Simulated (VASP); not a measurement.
# TlCl (Pm-3m) in VASP: G0W0 quasiparticle levels with r2SCAN

Aim: the G0W0 quasiparticle levels of TlCl with r2SCAN.

Program: VASP 6.6.1. These are calculated values, not measurements. Logs are shortened: lines on timing, memory, paths and dates and some standing lists are left out, and cuts for length are marked.

**1. The cell of the first run**

Symmetry: Pm-3m, No. 221, cubic system. The conventional cell has a = 3.839 Å, b = 3.839 Å, c = 3.839 Å, α = 90.00°, β = 90.00°, γ = 90.00°. Tl (site symmetry m-3m) has 8 Cl at 3.32 Å and 6 Tl at 3.84 Å within 4.4 Å. Within 4.4 Å of Cl (site symmetry m-3m) lie 8 Tl at 3.32 Å and 6 Cl at 3.84 Å.

**2. G0W0 quasiparticle levels, r2SCAN**

File POSCAR:

```
TlCl
1.0
    3.8388256296      0.0000000000      0.0000000000
    0.0000000000      3.8388256296      0.0000000000
    0.0000000000      0.0000000000      3.8388256296
Tl Cl
1 1
Direct
    0.0000000000      0.0000000000      0.0000000000
    0.5000000000      0.5000000000      0.5000000000
```

File INCAR.step1:

```
  ALGO = Normal
  EDIFF = 1E-8
  ENCUT = 500
  ISMEAR = 0
  LASPH = T
  LCHARG = F
  LMIXTAU = T
  LREAL = F
  LWAVE = T
  METAGGA = R2SCAN
  NELM = 80
  PREC = Accurate
  SIGMA = 0.01
```

File INCAR.step2:

```
  ALGO = Exact
  EDIFF = 1E-8
  ENCUT = 500
  ISMEAR = 0
  ISTART = 1
  LASPH = T
  LCHARG = F
  LMIXTAU = T
  LOPTICS = T
  LREAL = F
  LWAVE = T
  METAGGA = R2SCAN
  NBANDS = 86
  NELM = 1
  PREC = Accurate
  SIGMA = 0.01
```

File INCAR.step3:

```
  ALGO = EVGW0
  EDIFF = 1E-8
  ENCUT = 500
  ENCUTGW = 150.0
  ISMEAR = 0
  ISTART = 1
  LASPH = T
  LCHARG = F
  LMIXTAU = T
  LREAL = F
  LWAVE = F
  METAGGA = R2SCAN
  NBANDS = 86
  NBANDSGW = 19
  NELMGW = 1
  NOMEGA = 96
  OMEGAMAX = 20
  PREC = Accurate
  PRECFOCK = Fast
  SIGMA = 0.01
```

File KPOINTS:

```
k-points
0
Gamma
  4 4 4
```

Potentials or basis: VASP PAW PBE potentials, release 64 (Tl_d_GW, Cl_GW).

Run with:

```sh
cat potpaw_PBE.64/Tl_d_GW/POTCAR potpaw_PBE.64/Cl_GW/POTCAR > POTCAR
cp INCAR.step1 INCAR
mpirun -np 1 vasp_std > vasp.out
cp INCAR.step2 INCAR
mpirun -np 1 vasp_std > vasp.out
cp INCAR.step3 INCAR
mpirun -np 1 vasp_std > vasp.out
```

OUTCAR:

```text
EDIFF = 1E-8
   ENCUT = 500
   ENCUTGW = 150.0
   ISMEAR = 0
   ISTART = 1
   LASPH = T
   LREAL = F
   METAGGA = R2SCAN
   NELMGW = 1
   PREC = Accurate
   PRECFOCK = Fast

 ion  position               nearest neighbor table
   1  0.000  0.000  0.000-
   2  0.500  0.500  0.500-

  LATTYP: Found a simple cubic cell.
 ALAT       =     3.8388256296

  Lattice vectors:

 A1 = (   3.8388256296,   0.0000000000,   0.0000000000)
 A2 = (   0.0000000000,   3.8388256296,   0.0000000000)
 A3 = (   0.0000000000,   0.0000000000,   3.8388256296)

Analysis of symmetry for initial positions (statically):
=====================================================================
 Subroutine PRICEL returns:
 Original cell was already a primitive cell.

 Routine SETGRP: Setting up the symmetry group for a
 simple cubic supercell.

 Subroutine GETGRP returns: Found 48 space group operations
 (whereof 48 operations were pure point group operations)
 out of a pool of 48 trial point group operations.

The static configuration has the point symmetry O_h .

Analysis of symmetry for dynamics (positions and initial velocities):
=====================================================================
 Subroutine PRICEL returns:
 Original cell was already a primitive cell.

 Routine SETGRP: Setting up the symmetry group for a
 simple cubic supercell.

 Subroutine GETGRP returns: Found 48 space group operations
 (whereof 48 operations were pure point group operations)
 out of a pool of 48 trial point group operations.

The dynamic configuration has the point symmetry O_h .

 Subroutine INISYM returns: Found 48 space group operations
 (whereof 48 operations are pure point group operations),
 and found     1 'primitive' translations

----------------------------------------------------------------------------------------

                                     Primitive cell

  volume of cell :      56.5712

  direct lattice vectors                    reciprocal lattice vectors
     3.838825630  0.000000000  0.000000000     0.260496333  0.000000000  0.000000000
     0.000000000  3.838825630  0.000000000     0.000000000  0.260496333  0.000000000
     0.000000000  0.000000000  3.838825630     0.000000000  0.000000000  0.260496333

  length of vectors
     3.838825630  3.838825630  3.838825630     0.260496333  0.260496333  0.260496333

  position of ions in fractional coordinates (direct lattice)
     0.000000000  0.000000000  0.000000000
     0.500000000  0.500000000  0.500000000

  ion indices of the primitive-cell ions
   primitive index   ion index
                 1           1
                 2           2

----------------------------------------------------------------------------------------

 KPOINTS: k-points

Automatic generation of k-mesh.
 Grid dimensions read from file:
 generate k-points for:    4    4    4

 Generating k-lattice:

  Cartesian coordinates                     Fractional coordinates (reciprocal lattice)
     0.065124083  0.000000000  0.000000000     0.250000000  0.000000000  0.000000000
     0.000000000  0.065124083  0.000000000     0.000000000  0.250000000  0.000000000
     0.000000000  0.000000000  0.065124083     0.000000000  0.000000000  0.250000000

  Length of vectors
     0.065124083  0.065124083  0.065124083

  Shift w.r.t. Gamma in fractional coordinates (k-lattice)
     0.000000000  0.000000000  0.000000000

 Subroutine IBZKPT returns following result:
 ===========================================

 Found     10 irreducible k-points:

 Following reciprocal coordinates:
            Coordinates               Weight
  0.000000  0.000000  0.000000      1.000000
  0.250000  0.000000  0.000000      6.000000
  0.500000  0.000000  0.000000      3.000000
  0.250000  0.250000  0.000000     12.000000
  0.500000  0.250000  0.000000     12.000000
  0.500000  0.500000  0.000000      3.000000
  0.250000  0.250000  0.250000      8.000000
  0.500000  0.250000  0.250000     12.000000
  0.500000  0.500000  0.250000      6.000000
  0.500000  0.500000  0.500000      1.000000
   k-points           NKPTS =     10   k-points in BZ     NKDIM =     64   number of bands    NBANDS=     86
   number of dos      NEDOS =    301   number of ions     NIONS =      2
   total plane-waves  NPLWV =  21952
   dimension x,y,z NGX =    28 NGY =   28 NGZ =   28
   dimension x,y,z NGXF=    56 NGYF=   56 NGZF=   56
   ions per type =               1   1
   NGX,Y,Z   is equivalent  to a cutoff of  12.13, 12.13, 12.13 a.u.
   NGXF,Y,Z  is equivalent  to a cutoff of  24.25, 24.25, 24.25 a.u.
 SYSTEM =  unknown system
   PREC   = accura    normal or accurate (medium, high low for compatibility)
   ISTART =      1    job   : 0-new  1-cont  2-samecut
   ICHARG =      0    charge: 1-file 2-atom 10-const
   ISPIN  =      1    spin polarized calculation?
   LNONCOLLINEAR =      F non collinear calculations
   LSORBIT =      F    spin-orbit coupling
   LASPH  =      T    aspherical Exc in radial PAW
   ENCUT  =  500.0 eV  36.75 Ry    6.06 a.u.   7.00  7.00  7.00*2*pi/ulx,y,z
   NELM   =     60;   NELMIN=  2; NELMDL=  0     # of ELM steps
   EDIFF  = 0.1E-07   stopping-criterion for ELM
   LREAL  =      F    real-space projection
   EDIFFG = 0.1E-06   stopping-criterion for IOM
   NSW    =      0    number of steps for IOM
   IBRION =     -1    ionic relax: 0-MD 1-quasi-New 2-CG
   NFREE  =      0    steps in history (QN), initial steepest desc. (CG)
   ISIF   =      0    stress and relaxation
   ISYM   =      3    0-nonsym 1-usesym 2-fastsym
   POTIM  = 0.5000    time-step for ionic-motion
   TEBEG  =    0.0;   TEEND  =   0.0 temperature during run
   PSTRESS=    0.0 pullay stress
   NELECT =      22.0000    total number of electrons
   NUPDOWN=      -1.0000    fix difference up-down
   EMIN   =  10.00;   EMAX   =-10.00  energy-range for DOS
   EFERMI =   0.00;   METHOD = LEGACY
   ISMEAR =     0;   SIGMA  =   0.01  broadening in eV -4-tet -1-fermi 0-gaus
   EFERMI_NEDOS =   21; number of points for ismear=-14 and -15
   IALGO  =     38    algorithm
   IMIX   =      4    mixing-type and parameters
     AMIX     =   0.40;   BMIX     =  1.00
     AMIX_MAG =   1.60;   BMIX_MAG =  1.00
  volume/ion in A,a.u.               =      28.29       190.88
  Fermi-wavevector in a.u.,A,eV,Ry     =   1.194953  2.258133 19.427918  1.427912
  Thomas-Fermi vector in A             =   2.330930
   LORBIT       =      0    0 simple, 1 ext, 2 COOP (PROOUT), +10 PAW based schemes
   METAGGA = R2SCAN    functional components
   LHFCALC =     T    Hartree Fock is set to
   PRECFOCK=fast      Normal, Fast or Accurate (Low or Medium for compatibility)
   ENCUT4O =  -1.0   cutoff for four orbital integrals eV
   NKREDX  =     1    reduce k-point grid by
   NKREDY  =     1    reduce k-point grid by
   NKREDZ  =     1    reduce k-point grid by
   AEXX    =    1.0000 exact exchange contribution
   HFSCREEN=    0.0000 screening length (either q_TF or 0.3 A-1)
   HFSCREENC=   0.0000 screening length for correlation (either q_TF or 0.3 A-1)
   ENCUTFOCK=  -1.0 apply spherical cutoff to Coloumb kernel
   IVDW    =     0    specifies the selected vdW correction
   LEPSILON=     F    determine dielectric tensor
   LRPA    =     F    only Hartree local field effects (RPA)
   LRPAFORCE           =     F    calculate RPA forces
   ENCUTGW             = 150.0    cutoff for response function in eV
   ENCUTGWSOFT         = 120.0    soft cutoff for Coulomb kernel in GW response function in eV
   ENCUTLF             =  -1.0    cutoff for local field effects
   NELMGW              =     1    number of iterations in solving QP/BSE equation
   NELMHF              =     1    number of iterations in the inner HF iteration
   NKREDLFX            =     1    NKREDLFY  =   1   NKREDLFZ  =   1
 non-spin polarized calculation
 Gauss-broadening in eV      SIGMA  =   0.01
  energy-cutoff  :      500.00
  volume of cell :       56.57
 maximum number of plane-waves:      1472
 NGX is ok and might be reduce to    28
  NGX = 16; NGY = 16; NGZ = 16
   NGX = 13   NGY = 13   NGZ = 13
 maximum number of plane-waves:       251

 QP shifts <psi_nk| G(iteration)W_0 |psi_nk>: iteration 1
 for sc-GW calculations column KS-energies equals QP-energies in previous step
 and V_xc(KS)=  KS-energies - (<T + V_ion + V_H > + <T+V_H+V_ion>^1  + <V_x>^1)

 k-point   1 :       0.0000    0.0000    0.0000
  band No.  KS-energies  QP-energies   sigma(KS)   V_xc(KS)     V^pw_x(r,r')   Z            occupation Imag(sigma)

      1    -127.0230    -136.6539     -27.6095     -14.7706     -34.7157       0.7501       2.0000       0.1012
      2     -13.8180     -13.5183     -15.3111     -15.7665     -23.9654       0.6580       2.0000       1.1211
      3      -9.7035     -11.8651     -19.7401     -16.9403     -23.6940       0.7720       2.0000       0.2182
      4      -9.7035     -11.8651     -19.7401     -16.9403     -23.6940       0.7720       2.0000       0.2182
      5      -9.4547     -11.6449     -20.0395     -17.2250     -24.0178       0.7782       2.0000       0.2464
      6      -9.4547     -11.6449     -20.0395     -17.2250     -24.0178       0.7782       2.0000       0.2464
[... 11 lines left out ...]
     18      15.2022      16.1171      -9.5624     -10.7273      -4.9166       0.7853       0.0000      -0.3302
     19      15.2022      16.1171      -9.5624     -10.7273      -4.9166       0.7853       0.0000      -0.3302

 k-point   2 :       0.2500    0.0000    0.0000
  band No.  KS-energies  QP-energies   sigma(KS)   V_xc(KS)     V^pw_x(r,r')   Z            occupation Imag(sigma)

      1    -127.0234    -136.6122     -27.6094     -14.7728     -34.7158       0.7470       2.0000       0.1013
      2     -13.6988     -13.4107     -15.4636     -15.9178     -24.0881       0.6344       2.0000       1.0589
      3      -9.6967     -11.8605     -19.7539     -16.9533     -23.7076       0.7726       2.0000       0.2187
      4      -9.6166     -11.7864     -19.8097     -17.0174     -23.7623       0.7771       2.0000       0.2264
      5      -9.4948     -11.6788     -19.9776     -17.1686     -23.9687       0.7775       2.0000       0.2571
      6      -9.4948     -11.6788     -19.9776     -17.1686     -23.9687       0.7775       2.0000       0.2571
[... 11 lines left out ...]
     18      15.1788      16.1179      -9.4782     -10.6704      -4.8489       0.7877       0.0000      -0.3091
     19      15.2836      15.9733      -8.8936      -9.7355      -4.1574       0.8191       0.0000      -0.4624
[... 142 lines left out ...]
      1    -127.0235    -136.6102     -27.6093     -14.7733     -34.7157       0.7469       2.0000       0.1014
      2     -13.3685     -13.0912     -15.8666     -16.3120     -24.3823       0.6227       2.0000       0.9368
      3      -9.5732     -11.7461     -19.8464     -17.0462     -23.8547       0.7760       2.0000       0.2688
      4      -9.5732     -11.7461     -19.8464     -17.0462     -23.8547       0.7760       2.0000       0.2688
      5      -9.5510     -11.6920     -19.8451     -17.0804     -23.8796       0.7744       2.0000       0.2689
      6      -9.4994     -11.6776     -19.9609     -17.1696     -23.9026       0.7804       2.0000       0.2271
[... 11 lines left out ...]
     18      17.0483      18.2233      -9.7899     -11.2582      -4.8912       0.8003       0.0000      -0.5939
     19      17.5787      18.5998     -10.3636     -11.6797      -5.0713       0.7759       0.0000      -0.5701

 k-point  10 :       0.5000    0.5000    0.5000
  band No.  KS-energies  QP-energies   sigma(KS)   V_xc(KS)     V^pw_x(r,r')   Z            occupation Imag(sigma)

      1    -127.0237    -136.5473     -27.6093     -14.7746     -34.7157       0.7420       2.0000       0.1014
      2     -13.2689     -12.9747     -15.9387     -16.4178     -24.4596       0.6140       2.0000       0.9133
      3      -9.6324     -11.7978     -19.7421     -16.9510     -23.7726       0.7759       2.0000       0.2886
      4      -9.6324     -11.7978     -19.7421     -16.9510     -23.7726       0.7759       2.0000       0.2886
      5      -9.6324     -11.7978     -19.7421     -16.9510     -23.7726       0.7759       2.0000       0.2886
      6      -9.3915     -11.5783     -20.0964     -17.3072     -24.0333       0.7840       2.0000       0.2320
[... 11 lines left out ...]
     18      17.7815      18.8616     -10.5420     -11.9275      -5.2086       0.7795       0.0000      -0.6153
     19      17.7815      18.8616     -10.5420     -11.9275      -5.2086       0.7795       0.0000      -0.6153
```

It took 4.4 min on 1 thread of AMD EPYC 9R45 (Zen 5), shared host; peak memory 0.67 GiB.

Results:

| Item | Value |
| --- | --- |
| Quasiparticle gap | 3.44 eV |
| Least direct quasiparticle gap | 3.44 eV |
| Band gap of the starting levels on the mesh | 2.52 eV |
| Least direct gap of the starting levels on the mesh | 2.52 eV |

Caveat: the k points lie up to 0.41 Å⁻¹ apart; bands, screening cutoff and mesh are small and nothing is extrapolated, so the quasiparticle values aren't converged; spin-orbit coupling is left out, which moves the levels of the heavy elements.
